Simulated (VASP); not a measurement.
# MgSi (Fm-3m) in VASP: notebook, part 2 of 2

VASP 6.6.1. The steps go on from the part before.

### 4 Single point, PBE

This run uses another cell than the first one, of 16.42 Å³/atom.

INCAR reads:

```
SYSTEM = MgSi
PREC = Accurate
ENCUT = 600
EDIFF = 1E-6
ISMEAR = 0
SIGMA = 0.1
LREAL = .False.
LASPH = .True.
NELM = 120
ALGO = Normal
ISIF = 2
LWAVE = .False.
LCHARG = .False.
GGA = PE
NBANDS = 10
GGA_COMPAT = .False.
```

KPOINTS reads:

```
regular mesh
0
Gamma
  8 8 8
  0 0 0
```

POSCAR reads:

```
MgSi
1.0
    0.0000000000      2.5418913760      2.5418913760
    2.5418913760      0.0000000000      2.5418913760
    2.5418913760      2.5418913760      0.0000000000
Mg Si
1 1
Direct
    0.0000000000      0.0000000000      0.0000000000
    0.5000000000      0.5000000000      0.5000000000
```

Potentials or basis: VASP PAW PBE potentials, release 64 (Mg, Si).

Launch:

```console
> cat potpaw_PBE.64/Mg/POTCAR potpaw_PBE.64/Si/POTCAR > POTCAR
> mpirun -np 1 vasp_std > vasp.out
```

OUTCAR:

```text
SYSTEM = MgSi
   PREC = Accurate
   ENCUT = 600
   EDIFF = 1E-6
   ISMEAR = 0
   LREAL = .False.
   LASPH = .True.
   NELM = 120
   ISIF = 2
   GGA = PE

 ion  position               nearest neighbor table
   1  0.000  0.000  0.000-   2 2.54   2 2.54   2 2.54   2 2.54   2 2.54   2 2.54
   2  0.500  0.500  0.500-   1 2.54   1 2.54   1 2.54   1 2.54   1 2.54   1 2.54

  LATTYP: Found a face centered cubic cell.
 ALAT       =     5.0837827520

  Lattice vectors:

 A1 = (   0.0000000000,   2.5418913760,   2.5418913760)
 A2 = (   2.5418913760,   0.0000000000,   2.5418913760)
 A3 = (   2.5418913760,   2.5418913760,   0.0000000000)

Analysis of symmetry for initial positions (statically):
=====================================================================
 Subroutine PRICEL returns:
 Original cell was already a primitive cell.

 Routine SETGRP: Setting up the symmetry group for a
 face centered cubic supercell.

 Subroutine GETGRP returns: Found 48 space group operations
 (whereof 48 operations were pure point group operations)
 out of a pool of 48 trial point group operations.

The static configuration has the point symmetry O_h .

Analysis of symmetry for dynamics (positions and initial velocities):
[... 175 lines left out ...]
      7      12.1068      0.00000
      8      14.9212      0.00000
      9      14.9653      0.00000
     10      14.9653      0.00000
[... 287 lines left out ...]
 k-point    24 :      -0.3750    0.2500    0.1250
  band No.  band energies     occupation
      1      -1.3861      2.00000
      2       1.1554      2.00000
      3       4.6453      2.00000
      4       5.9590      0.81996
      5      10.9805      0.00000
      6      11.8479      0.00000
      7      14.6859      0.00000
      8      15.9893      0.00000
      9      17.6526      0.00000
     10      19.3092      0.00000

 [... further k-points ...]

------------------------ aborting loop because EDIFF is reached ----------------------------------------

  FORCE on cell =-STRESS in cart. coord.  units (eV):
  Direction    XX          YY          ZZ          XY          YZ          ZX
  --------------------------------------------------------------------------------------
  -------------------------------------------------------------------------------------
  Total        4.1020319      4.1020319      4.1020319     -0.0000000     -0.0000000      0.0000000
  in kB      200.0822946    200.0822946    200.0822946     -0.0000000     -0.0000000      0.0000000
  external PRESSURE =     200.0822946 kB  Pullay stress =       0.0000000 kB

 VOLUME and BASIS-vectors are now :
 -----------------------------------------------------------------------------
  energy-cutoff  :      600.00
  volume of cell :       32.85
      direct lattice vectors                 reciprocal lattice vectors
     0.000000000  2.541891376  2.541891376    -0.196703921  0.196703921  0.196703921
     2.541891376  0.000000000  2.541891376     0.196703921 -0.196703921  0.196703921
     2.541891376  2.541891376  0.000000000     0.196703921  0.196703921 -0.196703921

 POSITION                                       TOTAL-FORCE (eV/Angst)
 -----------------------------------------------------------------------------------
      0.00000      0.00000      0.00000        -0.000000      0.000000      0.000000
      2.54189      2.54189      2.54189         0.000000     -0.000000     -0.000000
 -----------------------------------------------------------------------------------
    total drift:                               -0.000000     -0.000000     -0.000000

  FREE ENERGIE OF THE ION-ELECTRON SYSTEM (eV)
  ---------------------------------------------------
  free  energy   TOTEN  =        -5.6164584526 eV

  energy  without entropy=       -5.6072772505  energy(sigma->0) =       -5.61186785
```

stdout:

```text
POSCAR found type information on POSCAR MgSi
 POSCAR found :  2 types and       2 ions
 scaLAPACK will be used
 LDA part: xc-table for (Slater+PW92), standard interpolation
 POSCAR, INCAR and KPOINTS ok, starting setup
 FFT: planning ... GRIDC
 FFT: planning ... GRID_SOFT
 FFT: planning ... GRID
 WAVECAR not read
 entering main loop
```

Wall time 8.8 s (1 thread of Intel Xeon (Emerald Rapids), shared host); peak memory 0.17 GiB.

Results:

```yaml
Free_energy: -5.6165 eV
Pressure: 20.0 GPa
Band_gap_on_the_k_mesh: zero (bands 3 and 4 overlap by 5.00 eV)
```

Caveat: the cell stands under pressure.

### 5 Single point, PBE

This run uses another cell than the first one, of 13.10 Å³/atom.

INCAR reads:

```
PREC     = Accurate       # precision mode
ENCUT    = 600            # plane-wave cutoff, eV
EDIFF    = 1E-6           # SCF threshold, eV
ISMEAR   = 0              # smearing method
SIGMA    = 0.1            # smearing width, eV
LREAL    = False          # projectors in reciprocal space
LASPH    = True           # aspherical terms in the spheres
NELM     = 120            # most SCF steps
ALGO     = Normal         # electronic algorithm
ISIF     = 2              # what is computed and relaxed
LWAVE    = False          # write WAVECAR
LCHARG   = True           # write CHGCAR
GGA      = PE             # functional
LELF     = True           # ELF
LVHAR    = True         
NBANDS   = 10             # bands
GGA_COMPAT= False
```

KPOINTS reads:

```
Automatic mesh
0
Gamma
  8 8 8
```

POSCAR reads:

```
MgSi
1.0
    0.0000000000      2.3574097065      2.3574097065
    2.3574097065      0.0000000000      2.3574097065
    2.3574097065      2.3574097065      0.0000000000
Mg Si
1 1
Direct
    0.0000000000      0.0000000000      0.0000000000
    0.5000000000      0.5000000000      0.5000000000
```

Launch:

```console
> cat potpaw_PBE.64/Mg/POTCAR potpaw_PBE.64/Si/POTCAR > POTCAR
> mpirun -np 1 vasp_std > vasp.out
```

It took 13 s on 1 thread of Intel Xeon 8481C, shared host; peak memory 0.16 GiB.

The run converged. Its results:

| Item | Value |
| --- | --- |
| Free energy | -4.0759 eV |
| Pressure | 60.5 GPa |
| Band gap on the k mesh | zero (bands 3 and 4 overlap by 6.19 eV) |

Levels at points of the mesh, in eV from the Fermi level:
```tsv
k point	band 1	band 2	band 3	band 4	band 5	band 6
(0.00, 0.00, 0.00)	-12.43	3.67	3.67	3.67	6.12	6.12
(0.50, 0.00, 0.00)	-8.58	-6.49	1.82	1.82	5.79	5.79
(0.50, 0.50, 0.00)	-7.03	-5.64	-0.67	-0.67	1.51	3.03
```

Caveat: the cell stands under pressure.

### 6 The runs side by side

| task | cell | gap on the mesh (eV) | pressure (GPa) |
| --- | --- | --- | --- |
| relaxation of cell and atoms | relaxed to 40 GPa from a = 3.663 Å, angles 60.0°, 2 atoms | none | 40.3 |
| single point | a = 3.898 Å, angles 60.0°, 2 atoms | none | -0.1 |
| single point | a = 3.595 Å, angles 60.0°, 2 atoms | none | 20.0 |
| single point | a = 3.334 Å, angles 60.0°, 2 atoms | none | 60.5 |

Alike in all rows: level PBE; potentials or basis VASP PAW PBE potentials, release 64 (Mg, Si); no spin polarisation; k mesh 8 × 8 × 8; cutoff (eV) 600; smearing gaussian 0.1 eV.

Caveats: the cell stands under pressure (at least some runs); the cell is relaxed towards a set pressure, so the run minimises the enthalpy, not the energy (at least some runs); the volume moved by over 15 % at a fixed basis, so the end points are rough (at least some runs).

Absolute energies hang on the potentials; compare differences alone.
